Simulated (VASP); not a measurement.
# Cd2TeO (P-4m2) in VASP: settings compared

The runs below take Cd2TeO through single point, with PBE, PBE+D4.

All numbers are computed with VASP 6.6.1; they aren't measurements. Logs are shortened: lines on timing, memory, paths and dates and some standing lists are left out, and cuts for length are marked.

### 1 The cell of the first run

Symmetry: P-4m2, No. 115, tetragonal system. The conventional cell has a = 4.205 Å, b = 4.205 Å, c = 5.401 Å, α = 90.00°, β = 90.00°, γ = 90.00°. Within 3.0 Å of O (site symmetry -4m2) lie 4 Cd at 2.27 Å. Within 3.0 Å of Cd (site symmetry 2mm) lie 2 O at 2.27 Å and 2 Te at 2.79 Å. Te (site symmetry -4m2) has 4 Cd at 2.79 Å within 3.7 Å.

### 2 Single point, PBE

Input file INCAR:

```
SYSTEM = Cd2TeO
PREC = Accurate
ENCUT = 600
EDIFF = 1E-6
ISMEAR = 1
SIGMA = 0.05
LREAL = .FALSE.
LASPH = .TRUE.
NELM = 120
ALGO = Normal
ISIF = 2
LWAVE = .FALSE.
LCHARG = .FALSE.
GGA = PE
NBANDS = 26
GGA_COMPAT = .FALSE.
```

Input file KPOINTS:

```
Automatic mesh
0
G
  4 4 4
  0 0 0
```

Input file POSCAR:

```
Cd2TeO
1.0
    4.2051349867      0.0000000000      0.0000000000
    0.0000000000      4.2051349867      0.0000000000
    0.0000000000      0.0000000000      5.4007120652
O Cd Te
1 2 1
Direct
    0.0000000000      0.0000000000      0.0000000000
    0.0000000000      0.5000000000      0.8398944457
    0.5000000000      0.0000000000      0.1601055543
    0.5000000000      0.5000000000      0.5000000000
```

Potentials or basis: VASP PAW PBE potentials, release 64 (O, Cd, Te).

Started as:

```bash
$ cat potpaw_PBE.64/O/POTCAR potpaw_PBE.64/Cd/POTCAR potpaw_PBE.64/Te/POTCAR > POTCAR
$ mpirun -np 1 vasp_std > vasp.out
```

OUTCAR:

```text
SYSTEM = Cd2TeO
   PREC = Accurate
   ENCUT = 600
   EDIFF = 1E-6
   ISMEAR = 1
   LREAL = .FALSE.
   LASPH = .TRUE.
   NELM = 120
   ISIF = 2
   GGA = PE

 ion  position               nearest neighbor table
   1  0.000  0.000  0.000-   2 2.27   3 2.27   2 2.27   3 2.27
   2  0.000  0.500  0.840-   1 2.27   1 2.27   4 2.79   4 2.79   3 3.44   3 3.44   3 3.44   3 3.44

   3  0.500  0.000  0.160-   1 2.27   1 2.27   4 2.79   4 2.79   2 3.44   2 3.44   2 3.44   2 3.44

   4  0.500  0.500  0.500-   2 2.79   3 2.79   3 2.79   2 2.79

  LATTYP: Found a simple tetragonal cell.
 ALAT       =     4.2051349867
 C/A-ratio  =     1.2843136028

  Lattice vectors:

 A1 = (   4.2051349867,   0.0000000000,   0.0000000000)
 A2 = (   0.0000000000,   4.2051349867,   0.0000000000)
 A3 = (   0.0000000000,   0.0000000000,   5.4007120652)

Analysis of symmetry for initial positions (statically):
=====================================================================
 Subroutine PRICEL returns:
 Original cell was already a primitive cell.

 Routine SETGRP: Setting up the symmetry group for a
 simple tetragonal supercell.

 Subroutine GETGRP returns: Found  8 space group operations
 (whereof  8 operations were pure point group operations)
 out of a pool of 16 trial point group operations.

The static configuration has the point symmetry D_2d.

Analysis of symmetry for dynamics (positions and initial velocities):
=====================================================================
 Subroutine PRICEL returns:
 Original cell was already a primitive cell.

 Routine SETGRP: Setting up the symmetry group for a
 simple tetragonal supercell.

 Subroutine GETGRP returns: Found  8 space group operations
 (whereof  8 operations were pure point group operations)
 out of a pool of 16 trial point group operations.

The dynamic configuration has the point symmetry D_2d.

 Subroutine INISYM returns: Found  8 space group operations
 (whereof  8 operations are pure point group operations),
 and found     1 'primitive' translations

----------------------------------------------------------------------------------------

                                     Primitive cell

  volume of cell :      95.5017

  direct lattice vectors                    reciprocal lattice vectors
     4.205134987  0.000000000  0.000000000     0.237804495  0.000000000  0.000000000
     0.000000000  4.205134987  0.000000000     0.000000000  0.237804495  0.000000000
     0.000000000  0.000000000  5.400712065     0.000000000  0.000000000  0.185160769

  length of vectors
     4.205134987  4.205134987  5.400712065     0.237804495  0.237804495  0.185160769

  position of ions in fractional coordinates (direct lattice)
     0.000000000  0.000000000  0.000000000
     0.000000000  0.500000000  0.839894446
     0.500000000  0.000000000  0.160105554
     0.500000000  0.500000000  0.500000000

  ion indices of the primitive-cell ions
   primitive index   ion index
                 1           1
                 2           2
                 3           3
                 4           4

----------------------------------------------------------------------------------------

 KPOINTS: Automatic mesh

Automatic generation of k-mesh.
 Grid dimensions read from file:
 generate k-points for:    4    4    4

 Generating k-lattice:

  Cartesian coordinates                     Fractional coordinates (reciprocal lattice)
     0.059451124  0.000000000  0.000000000     0.250000000  0.000000000  0.000000000
     0.000000000  0.059451124  0.000000000     0.000000000  0.250000000  0.000000000
     0.000000000  0.000000000  0.046290192     0.000000000  0.000000000  0.250000000

  Length of vectors
     0.059451124  0.059451124  0.046290192

  Shift w.r.t. Gamma in fractional coordinates (k-lattice)
     0.000000000  0.000000000  0.000000000

 Subroutine IBZKPT returns following result:
 ===========================================

 Found     18 irreducible k-points:

 Following reciprocal coordinates:
            Coordinates               Weight
[... 46 lines left out ...]
 cond. band min:       2.4451328806   @ k =   0.5000   0.0000   0.5000
 fundamental gap:      0.0925098625
 Fermi energy:         2.4434523563

 k-point     1 :       0.0000    0.0000    0.0000
  band No.  band energies     occupation
      1     -14.8948      2.00000
      2      -8.6943      2.00000
      3      -5.8529      2.00000
      4      -5.8529      2.00000
      5      -5.7553      2.00000
      6      -5.6385      2.00000
[... 18 lines left out ...]
     25      11.0864      0.00000
     26      11.0864      0.00000

 k-point     2 :       0.2500    0.0000    0.0000
  band No.  band energies     occupation
      1     -14.8494      2.00000
      2      -8.5516      2.00000
      3      -5.8775      2.00000
      4      -5.8522      2.00000
      5      -5.7438      2.00000
      6      -5.6993      2.00000
[... 18 lines left out ...]
     25      10.8410      0.00000
     26      10.9810      0.00000

 k-point     3 :       0.5000    0.0000    0.0000
  band No.  band energies     occupation
      1     -14.8033      2.00000
      2      -8.3978      2.00000
      3      -5.9034      2.00000
      4      -5.8600      2.00000
      5      -5.7669      2.00000
      6      -5.5716      2.00000
[... 18 lines left out ...]
     25      10.1203      0.00000
     26      11.3445      0.00000

 k-point     4 :       0.2500    0.2500    0.0000
  band No.  band energies     occupation
      1     -14.8046      2.00000
      2      -8.4166      2.00000
      3      -5.8579      2.00000
      4      -5.8005      2.00000
      5      -5.7499      2.00000
      6      -5.7251      2.00000
[... 18 lines left out ...]
     25      10.2576      0.00000
     26      10.4680      0.00000
[... 322 lines left out ...]
      1     -14.8026      2.00000
      2      -8.3768      2.00000
      3      -5.8370      2.00000
      4      -5.8262      2.00000
      5      -5.8117      2.00000
      6      -5.5998      2.00000
[... 18 lines left out ...]
     25      10.4237      0.00000
     26      11.4682      0.00000

 k-point    17 :       0.5000    0.2500    0.5000
  band No.  band energies     occupation
      1     -14.7581      2.00000
      2      -8.2932      2.00000
      3      -5.8566      2.00000
      4      -5.8541      2.00000
      5      -5.7520      2.00000
      6      -5.5349      2.00000
[... 18 lines left out ...]
     25      10.5530      0.00000
     26      11.2702      0.00000

 k-point    18 :       0.5000    0.5000    0.5000
  band No.  band energies     occupation
      1     -14.7139      2.00000
      2      -8.2093      2.00000
      3      -5.8457      2.00000
      4      -5.7851      2.00000
      5      -5.7851      2.00000
      6      -5.4953      2.00000
[... 18 lines left out ...]
     25      11.6907      0.00000
     26      11.6907      0.00000

------------------------ aborting loop because EDIFF is reached ----------------------------------------

  FORCE on cell =-STRESS in cart. coord.  units (eV):
  Direction    XX          YY          ZZ          XY          YZ          ZX
  --------------------------------------------------------------------------------------
  -------------------------------------------------------------------------------------
  Total        1.5701414      1.5701414      1.2380982      0.0000000      0.0000000      0.0000000
  in kB       26.3413753     26.3413753     20.7708734      0.0000000      0.0000000      0.0000000
  external PRESSURE =      24.4845414 kB  Pullay stress =       0.0000000 kB

 VOLUME and BASIS-vectors are now :
 -----------------------------------------------------------------------------
  energy-cutoff  :      600.00
  volume of cell :       95.50
      direct lattice vectors                 reciprocal lattice vectors
     4.205134987  0.000000000  0.000000000     0.237804495  0.000000000  0.000000000
     0.000000000  4.205134987  0.000000000     0.000000000  0.237804495  0.000000000
     0.000000000  0.000000000  5.400712065     0.000000000  0.000000000  0.185160769

 POSITION                                       TOTAL-FORCE (eV/Angst)
 -----------------------------------------------------------------------------------
      0.00000      0.00000      0.00000         0.000000      0.000000      0.000000
      0.00000      2.10257      4.53603        -0.000000      0.000000     -0.107768
      2.10257      0.00000      0.86468         0.000000      0.000000      0.107768
      2.10257      2.10257      2.70036         0.000000      0.000000      0.000000
 -----------------------------------------------------------------------------------
    total drift:                                0.000000      0.000000      0.000000

  FREE ENERGIE OF THE ION-ELECTRON SYSTEM (eV)
  ---------------------------------------------------
  free  energy   TOTEN  =       -11.7702584863 eV

  energy  without entropy=      -11.7700093503  energy(sigma->0) =      -11.77017544
```

It took 47 s on 1 thread of Intel Xeon (Emerald Rapids), shared host; peak memory 0.26 GiB.

Results:

```yaml
Free_energy: -11.7703 eV
Pressure: 2.4 GPa
Largest_force: 0.108 eV/Å
Band_gap_on_the_k_mesh: zero (bands 18 and 19 overlap by 0.16 eV)
```

Forces in eV/Å, atoms in the order of the input:
```
O    0.000  0.000  0.000
Cd   0.000  0.000 -0.108
Cd   0.000  0.000  0.108
Te   0.000  0.000  0.000
```

Stress tensor (GPa, compression positive):
```
2.63 0.00 0.00
0.00 2.63 0.00
0.00 0.00 2.08
```

Caveat: the k points lie up to 0.37 Å⁻¹ apart; semilocal functionals underestimate gaps, and a narrow one can read as zero; spin-orbit coupling is left out, which moves the levels of the heavy elements.

### 3 Single point, PBE

Input file INCAR:

```
SYSTEM = Cd2TeO
PREC = Accurate ; ENCUT = 600
EDIFF = 1E-6 ; ISMEAR = -5
SIGMA = 0.1 ; LREAL = .FALSE.
LASPH = .TRUE. ; NELM = 120
ALGO = Normal ; ISIF = 2
LWAVE = .FALSE. ; LCHARG = .TRUE.
GGA = PE ; LELF = .TRUE.
LVHAR = .TRUE. ; NBANDS = 26
GGA_COMPAT = .FALSE.
```

KPOINTS is that of step 2.

POSCAR is that of step 2.

Potentials or basis: VASP PAW PBE potentials, release 64 (O, Cd, Te).

Started as:

```bash
$ cat potpaw_PBE.64/O/POTCAR potpaw_PBE.64/Cd/POTCAR potpaw_PBE.64/Te/POTCAR > POTCAR
$ mpirun -np 1 vasp_std > vasp.out
```

Wall time 60 s (1 thread of Intel Xeon 8481C, shared host); peak memory 0.27 GiB.

Results (log left out):

```
Free energy            : -11.7673 eV
Pressure               : 2.5 GPa
Largest force          : 0.122 eV/Å
Band gap on the k mesh : zero (bands 18 and 19 overlap by 0.16 eV)
```

Forces in eV/Å, atoms in the order of the input:
```
O    0.000  0.000  0.000
Cd   0.000  0.000 -0.122
Cd   0.000  0.000  0.122
Te   0.000  0.000  0.000
```

Stress tensor (GPa, compression positive):
```
2.67 0.00 0.00
0.00 2.67 0.00
0.00 0.00 2.06
```

Levels at points of the mesh, in eV from the Fermi level:
| k point | band 15 | band 16 | band 17 | band 18 | band 19 | band 20 | band 21 | band 22 |
| --- | --- | --- | --- | --- | --- | --- | --- | --- |
| (0.00, 0.00, 0.00) | -2.89 | -1.01 | -0.65 | -0.13 | -0.13 | 3.54 | 3.92 | 7.19 |
| (0.50, 0.00, 0.00) | -2.39 | -2.15 | -2.00 | -0.15 | 2.37 | 2.68 | 4.45 | 4.94 |
| (0.50, 0.50, 0.00) | -2.37 | -1.78 | -1.78 | -1.36 | 1.94 | 3.19 | 4.08 | 4.08 |
| (0.00, 0.00, 0.50) | -2.66 | -1.92 | -0.25 | -0.25 | 2.60 | 3.48 | 4.31 | 4.91 |
| (0.50, 0.00, 0.50) | -2.38 | -1.18 | -1.12 | 0.03 | 0.44 | 4.02 | 5.00 | 5.88 |
| (0.50, 0.50, 0.50) | -2.97 | -2.48 | -2.39 | -2.39 | 3.31 | 3.31 | 4.51 | 6.03 |

Caveat: the k points lie up to 0.37 Å⁻¹ apart; semilocal functionals underestimate gaps, and a narrow one can read as zero; spin-orbit coupling is left out, which moves the levels of the heavy elements; tetrahedron occupations give inexact forces and stress in metals.

### 4 Single point, PBE+D4

Input file INCAR:

```
SYSTEM = Cd2TeO
  ALGO = Normal
  EDIFF = 1E-6
  ENCUT = 600
  GGA = PE
  GGA_COMPAT = .FALSE.
  ISIF = 2
  ISMEAR = -1
  IVDW = 13
  LASPH = .TRUE.
  LCHARG = .FALSE.
  LREAL = .FALSE.
  LWAVE = .FALSE.
  NBANDS = 26
  NELM = 120
  PREC = Accurate
  SIGMA = 0.02
```

Input file KPOINTS:

```
k-points
0
G
  4 4 4
  0 0 0
```

POSCAR is that of step 3.

Started as:

```bash
$ cat potpaw_PBE.64/O/POTCAR potpaw_PBE.64/Cd/POTCAR potpaw_PBE.64/Te/POTCAR > POTCAR
$ mpirun -np 1 vasp_std > vasp.out
```

It took 40 s on 1 thread of Intel Xeon (Emerald Rapids), shared host; peak memory 0.27 GiB.

Results (log left out):

- Free energy: -13.0558 eV
- Pressure: 0.2 GPa
- Largest force: 0.112 eV/Å
- Band gap on the k mesh: zero (bands 18 and 19 overlap by 0.16 eV)
- Dispersion energy per atom: -0.321 eV

Forces in eV/Å, atoms in the order of the input:
```
O    0.000  0.000  0.000
Cd   0.000  0.000 -0.112
Cd   0.000  0.000  0.112
Te   0.000  0.000  0.000
```

Stress tensor (GPa, compression positive):
```
 0.36  0.00  0.00
 0.00  0.36  0.00
 0.00  0.00 -0.18
```

Levels at points of the mesh, in eV from the Fermi level:
| k point | band 15 | band 16 | band 17 | band 18 | band 19 | band 20 | band 21 | band 22 |
| --- | --- | --- | --- | --- | --- | --- | --- | --- |
| (0.00, 0.00, 0.00) | -2.91 | -1.03 | -0.67 | -0.16 | -0.16 | 3.52 | 3.89 | 7.16 |
| (0.50, 0.00, 0.00) | -2.41 | -2.17 | -2.02 | -0.18 | 2.35 | 2.65 | 4.43 | 4.91 |
| (0.50, 0.50, 0.00) | -2.38 | -1.81 | -1.81 | -1.39 | 1.91 | 3.17 | 4.05 | 4.05 |
| (0.00, 0.00, 0.50) | -2.68 | -1.94 | -0.28 | -0.28 | 2.57 | 3.46 | 4.28 | 4.88 |
| (0.50, 0.00, 0.50) | -2.40 | -1.20 | -1.14 | 0.00 | 0.42 | 4.00 | 4.98 | 5.86 |
| (0.50, 0.50, 0.50) | -3.00 | -2.50 | -2.42 | -2.42 | 3.29 | 3.29 | 4.49 | 6.00 |

Caveat: the k points lie up to 0.37 Å⁻¹ apart; semilocal functionals underestimate gaps, and a narrow one can read as zero; spin-orbit coupling is left out, which moves the levels of the heavy elements.

### 5 Single point, PBE, collinear spin, zero start

Input file INCAR:

```
SYSTEM = Cd2TeO
ALGO     = Normal         ! electronic algorithm
EDIFF    = 1E-6           ! SCF threshold, eV
ENCUT    = 600            ! plane-wave cutoff, eV
GGA      = PE             ! functional
GGA_COMPAT= .FALSE.      
ISIF     = 2              ! what is computed and relaxed
ISMEAR   = -1             ! smearing method
ISPIN    = 2              ! spin polarisation
LASPH    = .TRUE.         ! aspherical terms in the spheres
LCHARG   = .FALSE.        ! write CHGCAR
LORBIT   = 11             ! projections on sites
LREAL    = .FALSE.        ! projectors in reciprocal space
LWAVE    = .FALSE.        ! write WAVECAR
MAGMOM   = 0 0 0 0        ! initial moments
NBANDS   = 30             ! bands
NELM     = 200            ! most SCF steps
PREC     = Accurate       ! precision mode
SIGMA    = 0.02           ! smearing width, eV
```

KPOINTS is that of step 4.

POSCAR is that of step 4.

Started as:

```bash
$ cat potpaw_PBE.64/O/POTCAR potpaw_PBE.64/Cd/POTCAR potpaw_PBE.64/Te/POTCAR > POTCAR
$ mpirun -np 1 vasp_std > vasp.out
```

Run time: 94 s. Hardware: 1 thread of Intel Xeon 8481C, shared host; peak memory 0.34 GiB.

The run converged. Its results:

- Free energy: -11.7707 eV
- Pressure: 2.5 GPa
- Largest force: 0.108 eV/Å
- Band gap on the k mesh: zero (filled and empty bands overlap)
- Net moment: 0.00 μB per cell
- Valence electrons inside the program's atomic spheres: O 4.89; Cd 10.27; Te 3.46

Forces on the atoms (eV/Å):
```
O    0.000  0.000  0.000
Cd   0.000  0.000 -0.108
Cd   0.000  0.000  0.108
Te   0.000  0.000  0.000
```

Stress tensor (GPa, compression positive):
```
2.63 0.00 0.00
0.00 2.63 0.00
0.00 0.00 2.08
```

Levels at points of the mesh, in eV from the Fermi level:
Spin up:
```
           k point  band 15  band 16  band 17  band 18  band 19  band 20  band 21  band 22
(0.00, 0.00, 0.00)    -2.91    -1.03    -0.67    -0.16    -0.16     3.52     3.89     7.16
(0.50, 0.00, 0.00)    -2.41    -2.17    -2.02    -0.18     2.35     2.65     4.43     4.91
(0.50, 0.50, 0.00)    -2.38    -1.81    -1.81    -1.39     1.91     3.17     4.05     4.05
(0.00, 0.00, 0.50)    -2.68    -1.94    -0.28    -0.28     2.57     3.46     4.28     4.88
(0.50, 0.00, 0.50)    -2.40    -1.20    -1.14     0.00     0.42     4.00     4.98     5.86
(0.50, 0.50, 0.50)    -3.00    -2.50    -2.42    -2.42     3.29     3.29     4.49     6.00
```
Spin down:
```csv
k point,band 16,band 17,band 18,band 19,band 20,band 21
"(0.00, 0.00, 0.00)",-1.03,-0.67,-0.16,-0.16,3.52,3.89
"(0.50, 0.00, 0.00)",-2.17,-2.02,-0.18,2.35,2.65,4.43
"(0.50, 0.50, 0.00)",-1.81,-1.81,-1.39,1.91,3.17,4.05
"(0.00, 0.00, 0.50)",-1.94,-0.28,-0.28,2.57,3.46,4.28
"(0.50, 0.00, 0.50)",-1.20,-1.14,0.00,0.42,4.00,4.98
"(0.50, 0.50, 0.50)",-2.50,-2.42,-2.42,3.29,3.29,4.49
```

Caveat: the k points lie up to 0.37 Å⁻¹ apart; semilocal functionals underestimate gaps, and a narrow one can read as zero; spin-orbit coupling is left out, which moves the levels of the heavy elements.

### 6 Single point, PBE

Input file INCAR:

```
PREC = Accurate
ENCUT = 600
EDIFF = 1E-6
ISMEAR = -1
SIGMA = 0.02
LREAL = False
LASPH = True
NELM = 120
ALGO = Normal
ISIF = 2
LWAVE = False
LCHARG = False
GGA = PE
NBANDS = 26
GGA_COMPAT = False
```

Input file KPOINTS:

```
Automatic mesh
0
Gamma
  4 4 4
  0.5 0.5 0.5
```

POSCAR is that of step 5.

Potentials or basis: VASP PAW PBE potentials, release 64 (O, Cd, Te).

Started as:

```bash
$ cat potpaw_PBE.64/O/POTCAR potpaw_PBE.64/Cd/POTCAR potpaw_PBE.64/Te/POTCAR > POTCAR
$ mpirun -np 1 vasp_std > vasp.out
```

Wall time 21 s (1 thread of Intel Xeon 8481C, shared host); peak memory 0.25 GiB.

It converged, with:

| Property | Result |
| --- | --- |
| Free energy | -11.8321 eV |
| Pressure | 2.2 GPa |
| Largest force | 0.130 eV/Å |
| Band gap on the k mesh | 0.98 eV (least direct gap 1.04 eV) |

Forces on the atoms (eV/Å):
```
O    0.000  0.000  0.000
Cd   0.000  0.000 -0.130
Cd   0.000  0.000  0.130
Te   0.000  0.000  0.000
```

Stress tensor (GPa, compression positive):
```
2.32 0.00 0.00
0.00 2.32 0.00
0.00 0.00 2.05
```

Levels at points of the mesh, in eV from the valence-band top:
```tsv
k point	band 15	band 16	band 17	band 18	band 19	band 20	band 21	band 22
(0.12, 0.12, 0.12)	-2.38	-1.25	-0.28	-0.06	0.98	4.52	5.15	6.23
```

Caveat: spin-orbit coupling is left out, which moves the levels of the heavy elements; a shifted mesh leaves out Γ, where band edges can lie. A k mesh can miss the band edges.

### 7 Overview

| level | spin | k mesh | smearing | gap on the mesh (eV) | pressure (GPa) | largest force (eV/Å) |
| --- | --- | --- | --- | --- | --- | --- |
| PBE | off | 4 × 4 × 4 | methfessel-paxton 0.05 eV | none | 2.4 | 0.11 |
| PBE | off | 4 × 4 × 4 | tetrahedron | none | 2.5 | 0.12 |
| PBE+D4 | off | 4 × 4 × 4 | fermi-dirac 0.02 eV | none | 0.2 | 0.11 |
| PBE | collinear, zero start | 4 × 4 × 4 | fermi-dirac 0.02 eV | none | 2.5 | 0.11 |
| PBE | off | 4 × 4 × 4, shifted | fermi-dirac 0.02 eV | 0.98 | 2.2 | 0.13 |

Alike in all rows: task single point; potentials or basis VASP PAW PBE potentials, release 64 (O, Cd, Te); cell as given; cutoff (eV) 600.

Caveats: some runs use coarse meshes; spin-orbit coupling is left out, which moves the levels of the heavy elements; semilocal functionals underestimate gaps, and a narrow one can read as zero (at least some runs); tetrahedron occupations give inexact forces and stress in metals (at least some runs); a shifted mesh leaves out Γ, where band edges can lie (at least some runs).

Total energies depend on the potentials used, so only differences within one code and one set of settings carry meaning.

The gap in the log of VASP goes by the Fermi energy; the results here count the filled bands.